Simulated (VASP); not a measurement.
# MgO (Fm-3m) in VASP: vibrations by perturbation theory with PBE

Aim: the vibrations by perturbation theory of MgO with PBE.

Program: VASP 6.6.1. These are calculated values, not measurements. Logs are shortened: lines on timing, memory, paths and dates and some standing lists are left out, and cuts for length are marked.

**1. The cell of the first run**

It takes space group Fm-3m (No. 225, cubic). Conventional cell: a = 4.210 Å, b = 4.210 Å, c = 4.210 Å, α = 90.00°, β = 90.00°, γ = 90.00°. Mg (site symmetry m-3m) has 6 O at 2.10 Å within 2.8 Å. Within 2.8 Å of O (site symmetry m-3m) lie 6 Mg at 2.10 Å.

**2. Vibrations by perturbation theory, PBE**

INCAR reads:

```
SYSTEM = MgO
PREC     = Accurate       ! precision mode
ENCUT    = 600            ! plane-wave cutoff, eV
EDIFF    = 1E-8           ! SCF threshold, eV
ISMEAR   = 0              ! smearing method
SIGMA    = 0.01           ! smearing width, eV
LREAL    = .FALSE.        ! projectors in reciprocal space
LASPH    = .TRUE.         ! aspherical terms in the spheres
NELM     = 120            ! most SCF steps
ALGO     = Normal         ! electronic algorithm
ISIF     = 2              ! what is computed and relaxed
LWAVE    = .FALSE.        ! write WAVECAR
LCHARG   = .FALSE.        ! write CHGCAR
GGA      = PE             ! functional
NBANDS   = 11             ! bands
IBRION   = 8              ! ionic algorithm
NSW      = 1              ! ionic steps
GGA_COMPAT= .FALSE.
```

KPOINTS reads:

```
regular mesh
0
G
  8 8 8
  0 0 0
```

POSCAR reads:

```
MgO
1.0
    0.0000000000      2.1050000000      2.1050000000
    2.1050000000      0.0000000000      2.1050000000
    2.1050000000      2.1050000000      0.0000000000
Mg O
1 1
Direct
    0.0000000000      0.0000000000      0.0000000000
    0.5000000000      0.5000000000      0.5000000000
```

Potentials or basis: VASP PAW PBE potentials, release 64 (Mg, O).

Started as:

```bash
> cat potpaw_PBE.64/Mg/POTCAR potpaw_PBE.64/O/POTCAR > POTCAR
> mpirun -np 1 vasp_std > vasp.out
```

OUTCAR:

```text
SYSTEM = MgO
   PREC = Accurate
   ENCUT = 600
   EDIFF = 1E-8
   ISMEAR = 0
   LREAL = .FALSE.
   LASPH = .TRUE.
   NELM = 120
   ISIF = 2
   GGA = PE
   IBRION = 8
   NSW = 1

 ion  position               nearest neighbor table
   1  0.000  0.000  0.000-   2 2.10   2 2.10   2 2.10   2 2.10   2 2.10   2 2.10
   2  0.500  0.500  0.500-   1 2.10   1 2.10   1 2.10   1 2.10   1 2.10   1 2.10

  LATTYP: Found a face centered cubic cell.
 ALAT       =     4.2100000000

  Lattice vectors:

 A1 = (   0.0000000000,   2.1050000000,   2.1050000000)
 A2 = (   2.1050000000,   0.0000000000,   2.1050000000)
 A3 = (   2.1050000000,   2.1050000000,   0.0000000000)

Analysis of symmetry for initial positions (statically):
=====================================================================
 Subroutine PRICEL returns:
 Original cell was already a primitive cell.

 Routine SETGRP: Setting up the symmetry group for a
 face centered cubic supercell.

 Subroutine GETGRP returns: Found 48 space group operations
 (whereof 48 operations were pure point group operations)
 out of a pool of 48 trial point group operations.

The static configuration has the point symmetry O_h .

Analysis of symmetry for dynamics (positions and initial velocities):
=====================================================================
 Subroutine PRICEL returns:
 Original cell was already a primitive cell.

 Routine SETGRP: Setting up the symmetry group for a
 face centered cubic supercell.

 Subroutine GETGRP returns: Found 48 space group operations
 (whereof 48 operations were pure point group operations)
 out of a pool of 48 trial point group operations.

The dynamic configuration has the point symmetry O_h .

 Subroutine INISYM returns: Found 48 space group operations
 (whereof 48 operations are pure point group operations),
 and found     1 'primitive' translations

----------------------------------------------------------------------------------------

                                     Primitive cell

  volume of cell :      18.6546

  direct lattice vectors                    reciprocal lattice vectors
     0.000000000  2.105000000  2.105000000    -0.237529691  0.237529691  0.237529691
     2.105000000  0.000000000  2.105000000     0.237529691 -0.237529691  0.237529691
     2.105000000  2.105000000  0.000000000     0.237529691  0.237529691 -0.237529691

  length of vectors
     2.976919549  2.976919549  2.976919549     0.411413493  0.411413493  0.411413493

  position of ions in fractional coordinates (direct lattice)
     0.000000000  0.000000000  0.000000000
     0.500000000  0.500000000  0.500000000

  ion indices of the primitive-cell ions
   primitive index   ion index
                 1           1
                 2           2

----------------------------------------------------------------------------------------

 KPOINTS: regular mesh

Automatic generation of k-mesh.
 Grid dimensions read from file:
 generate k-points for:    8    8    8

 Generating k-lattice:

  Cartesian coordinates                     Fractional coordinates (reciprocal lattice)
    -0.029691211  0.029691211  0.029691211     0.125000000  0.000000000  0.000000000
     0.029691211 -0.029691211  0.029691211     0.000000000  0.125000000  0.000000000
     0.029691211  0.029691211 -0.029691211     0.000000000  0.000000000  0.125000000

  Length of vectors
     0.051426687  0.051426687  0.051426687

  Shift w.r.t. Gamma in fractional coordinates (k-lattice)
     0.000000000  0.000000000  0.000000000

 Subroutine IBZKPT returns following result:
 ===========================================

 Found     29 irreducible k-points:

 Following reciprocal coordinates:
            Coordinates               Weight
  0.000000  0.000000  0.000000      1.000000
  0.125000  0.000000  0.000000      8.000000
  0.250000  0.000000  0.000000      8.000000
  0.375000  0.000000  0.000000      8.000000
  0.500000  0.000000  0.000000      4.000000
[... 41 lines left out ...]
   NSW    =      1    number of steps for IOM
   IBRION =      8    ionic relax: 0-MD 1-quasi-New 2-CG
   NFREE  =      0    steps in history (QN), initial steepest desc. (CG)
   ISIF   =      2    stress and relaxation
   ISYM   =      2    0-nonsym 1-usesym 2-fastsym
   POTIM  = 0.5000    time-step for ionic-motion
   TEBEG  =    0.0;   TEEND  =   0.0 temperature during run
   PSTRESS=    0.0 pullay stress
   NELECT =       8.0000    total number of electrons
   NUPDOWN=      -1.0000    fix difference up-down
   EMIN   =  10.00;   EMAX   =-10.00  energy-range for DOS
   EFERMI =   0.00;   METHOD = LEGACY
   ISMEAR =     0;   SIGMA  =   0.01  broadening in eV -4-tet -1-fermi 0-gaus
   EFERMI_NEDOS =   21; number of points for ismear=-14 and -15
   IALGO  =     38    algorithm
   IMIX   =      4    mixing-type and parameters
     AMIX     =   0.40;   BMIX     =  1.00
     AMIX_MAG =   1.60;   BMIX_MAG =  1.00
  volume/ion in A,a.u.               =       9.33        62.94
  Fermi-wavevector in a.u.,A,eV,Ry     =   1.234552  2.332965 20.736894  1.524119
  Thomas-Fermi vector in A             =   2.369237
   LORBIT       =      0    0 simple, 1 ext, 2 COOP (PROOUT), +10 PAW based schemes
   GGA     = PE    functional components
   LHFCALC =     F    Hartree Fock is set to
   AEXX    =    0.0000 exact exchange contribution
   IVDW    =     0    specifies the selected vdW correction
   LEPSILON=     F    determine dielectric tensor
   LRPA    =     F    only Hartree local field effects (RPA)
 non-spin polarized calculation
 Gauss-broadening in eV      SIGMA  =   0.01
  energy-cutoff  :      600.00
  volume of cell :       18.65
 maximum number of plane-waves:       636
   NGX = 11   NGY = 11   NGZ = 11

--------------------------------------- Ionic step        1  -------------------------------------------

 number of electron       8.0000005 magnetization

 Free energy of the ion-electron system (eV)
  ---------------------------------------------------
  ext. energy  EPLUGINS =         0.00000000
  ---------------------------------------------------
  free energy    TOTEN  =       -11.90826345 eV

  energy without entropy =      -11.90826345  energy(sigma->0) =      -11.90826345

 E-fermi :   3.2421     XC(G=0): -11.0852

 val. band max:        3.1958414029   @ k =   0.0000   0.0000   0.0000
 cond. band min:       7.9380210711   @ k =   0.0000   0.0000   0.0000
 fundamental gap:      4.7421796682
 Fermi energy:         3.2421163181

 k-point     1 :       0.0000    0.0000    0.0000
  band No.  band energies     occupation
      1     -14.0741      2.00000
      2       3.1958      2.00000
      3       3.1958      2.00000
      4       3.1958      2.00000
      5       7.9380      0.00000
      6      19.0066      0.00000
      7      19.0066      0.00000
      8      19.0066      0.00000
      9      22.9260      0.00000
     10      24.7032      0.00000
     11      24.7032      0.00000
[... 309 lines left out ...]
 k-point    24 :      -0.3750    0.2500    0.1250
  band No.  band energies     occupation
      1     -12.6360      2.00000
      2      -0.8090      2.00000
      3       1.2589      2.00000
      4       2.2078      2.00000
      5      12.8799      0.00000
      6      15.4096      0.00000
      7      16.7041      0.00000
      8      20.1138      0.00000
      9      23.7417      0.00000
     10      25.2950      0.00000
     11      29.3822      0.00000

 [... further k-points ...]

------------------------ aborting loop because EDIFF is reached ----------------------------------------

  FORCE on cell =-STRESS in cart. coord.  units (eV):
  Direction    XX          YY          ZZ          XY          YZ          ZX
  --------------------------------------------------------------------------------------
  -------------------------------------------------------------------------------------
  Total        0.4607356      0.4607356      0.4607356      0.0000000     -0.0000000      0.0000000
  in kB       39.5709112     39.5709112     39.5709112      0.0000000     -0.0000000      0.0000000
  external PRESSURE =      39.5709112 kB  Pullay stress =       0.0000000 kB

 VOLUME and BASIS-vectors are now :
 -----------------------------------------------------------------------------
  energy-cutoff  :      600.00
  volume of cell :       18.65
      direct lattice vectors                 reciprocal lattice vectors
     0.000000000  2.105000000  2.105000000    -0.237529691  0.237529691  0.237529691
     2.105000000  0.000000000  2.105000000     0.237529691 -0.237529691  0.237529691
     2.105000000  2.105000000  0.000000000     0.237529691  0.237529691 -0.237529691

 POSITION                                       TOTAL-FORCE (eV/Angst)
 -----------------------------------------------------------------------------------
      0.00000      0.00000      0.00000        -0.000000     -0.000000      0.000000
      2.10500      2.10500      2.10500         0.000000      0.000000     -0.000000
 -----------------------------------------------------------------------------------
    total drift:                               -0.000000     -0.000000      0.000000

  FREE ENERGIE OF THE ION-ELECTRON SYSTEM (eV)
  ---------------------------------------------------
  free  energy   TOTEN  =       -11.9082634456 eV

  energy  without entropy=      -11.9082634456  energy(sigma->0) =      -11.90826345

[... ionic steps 2 to 3 ...]

--------------------------------------- Ionic step        4  -------------------------------------------

------------------------ aborting loop because EDIFF is reached ----------------------------------------

[... ionic steps 5 to 6 ...]

--------------------------------------- Ionic step        7  -------------------------------------------

 Free energy of the ion-electron system (eV)
  ---------------------------------------------------
  ---------------------------------------------------
  free energy    TOTEN  =        -0.36045657 eV

  energy without entropy =       -0.36045657

------------------------ aborting loop because EDIFF is reached ----------------------------------------

 INTERNAL STRAIN TENSOR  FOR ION    2  DIRECTION 1   (eV/Angst):
 -----------------------------------------------------------------------------
    -0.00523  0.00000  0.00000
    -0.00000  0.00697  0.00000
     0.00000  0.00000  0.00697

 INTERNAL STRAIN TENSOR FOR ION    2 for displacements in x,y,z  (eV/Angst):
          X           Y           Z          XY          YZ          ZX
  --------------------------------------------------------------------------------
  x     0.00000     0.00000     0.00000     0.00000     0.00000     0.00000
  y     0.00000     0.00000     0.00000     0.00000     0.00000     0.00000
  z     0.00000     0.00000     0.00000     0.00000     0.00000     0.00000

 SECOND DERIVATIVES (NOT SYMMETRIZED)
 ------------------------------------
               1X          1Y          1Z          2X          2Y          2Z
  1X    -5.576542    0.000000    0.000000    5.576542    0.000000    0.000000
  1Y     0.000000   -5.576542    0.000000    0.000000    5.576542    0.000000
  1Z     0.000000    0.000000   -5.576542    0.000000    0.000000    5.576542
  2X     5.596990    0.000000    0.000000   -5.596990    0.000000    0.000000
  2Y     0.000000    5.596990    0.000000    0.000000   -5.596990    0.000000
  2Z     0.000000    0.000000    5.596990    0.000000    0.000000   -5.596990

 Eigenvectors and eigenvalues of the dynamical matrix
 ----------------------------------------------------

   1 f  =   11.898293 THz    74.759183 2PiTHz  396.884349 cm-1    49.207366 meV
             X         Y         Z           dx          dy          dz
      0.000000  0.000000  0.000000     0.000000    0.000000   -0.629363
      2.105000  2.105000  2.105000     0.000000    0.000000    0.777112
[... 21 lines left out ...]
   6 f/i=    0.010649 THz     0.066912 2PiTHz    0.355227 cm-1     0.044043 meV
             X         Y         Z           dx          dy          dz
      0.000000  0.000000  0.000000     0.746154   -0.217158    0.000000
      2.105000  2.105000  2.105000     0.604290   -0.175871    0.000000

--------------------------------------------------------------------------------------------------------

 ELASTIC MODULI CONTR FROM IONIC RELAXATION (kBar)
 Direction    XX          YY          ZZ          XY          YZ          ZX
 --------------------------------------------------------------------------------
 XX           0.0000      0.0000      0.0000      0.0000      0.0000      0.0000
 YY           0.0000      0.0000      0.0000      0.0000      0.0000      0.0000
 ZZ           0.0000      0.0000      0.0000      0.0000      0.0000      0.0000
 XY           0.0000      0.0000      0.0000      0.0000      0.0000      0.0000
 YZ           0.0000      0.0000      0.0000      0.0000      0.0000      0.0000
 ZX           0.0000      0.0000      0.0000      0.0000      0.0000      0.0000
 --------------------------------------------------------------------------------
```

It took 52 s on 1 thread of Intel Xeon 8481C, shared host; peak memory 0.18 GiB.

Results:

```
Highest phonon frequency at Γ, LO-TO splitting left out : 397 cm⁻¹
```

Phonon frequencies in cm⁻¹ (negative: imaginary):
| q point | frequencies |
| --- | --- |
| (0.000, 0.000, 0.000) | 0 0 0 397 397 397 |

Caveat: the cell stands under pressure or tension, which shifts response properties.
